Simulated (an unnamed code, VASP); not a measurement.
**One calculation of MnH4, two programs**

```
CELL_PARAMETERS angstrom
-2.00431 2.00431 2.00431
2.00431 -2.00431 2.00431
2.00431 2.00431 -2.00431
ATOMIC_POSITIONS crystal
Mn 0.00000 0.00000 0.00000
H 0.00000 0.49991 0.00000
H 0.50009 0.50009 0.50009
H 0.00000 0.00000 0.49991
H 0.49991 0.00000 0.00000
```

Change from the starting cell: species swapped into the SiF4 type (I-43m, No. 217).

Alike in both runs: functional PBE; k mesh 4 × 4 × 4; occupations gaussian, width 0.15 eV; collinear spin.

The unnamed code relaxed the structure, and its values are those at the end. VASP's run is a single point on that final structure, the one shown.

```csv
,VASP,unnamed code
version,VASP 6.6.1,unnamed code
potentials or method,"VASP PAW PBE potentials, release 64 (Mn_pv, H)","scalar-relativistic, plane waves, PAW"
plane-wave cutoff (eV),500,420
valence electrons in the cell,17,19
```

The unnamed code gave:

```
gap on the k mesh at the Fermi level (eV)                     : none
pressure (GPa)                                                : -0.3
net moment per atom (μB)                                      : 0.58
size of the moment on the site where the two differ most (μB) : 2.39
```

Task: Which values does VASP return?

Result: gap on the k mesh at the Fermi level (eV): none; pressure (GPa): -0.6; net moment per atom (μB): 0.58; size of the moment on the site where the two differ most (μB): 3.00.

Site moments also hang on the region over which each program counts them. A gap of «none» marks a metal or a gap that the smearing closes. VASP's potentials hold 17 valence electrons a cell and the unnamed code's 19, so a difference there can come from the potentials and not from the codes.

The k mesh is coarse, so the values compare programs but aren't converged.

Run times:

- unnamed code: 8.6 s of wall time on 1 thread of an Intel Xeon Platinum 8488C (Sapphire Rapids), started by `dft run input.yaml --threads 1 --pin off --max-ram 2560MiB --backend cpu --events-out ev --progress --plain --runs-dir out`.

Each time is that of a single run on a shared host, so it is rough. The unnamed code's time covers its whole relaxation, of 7 steps. The unnamed code was a development build.
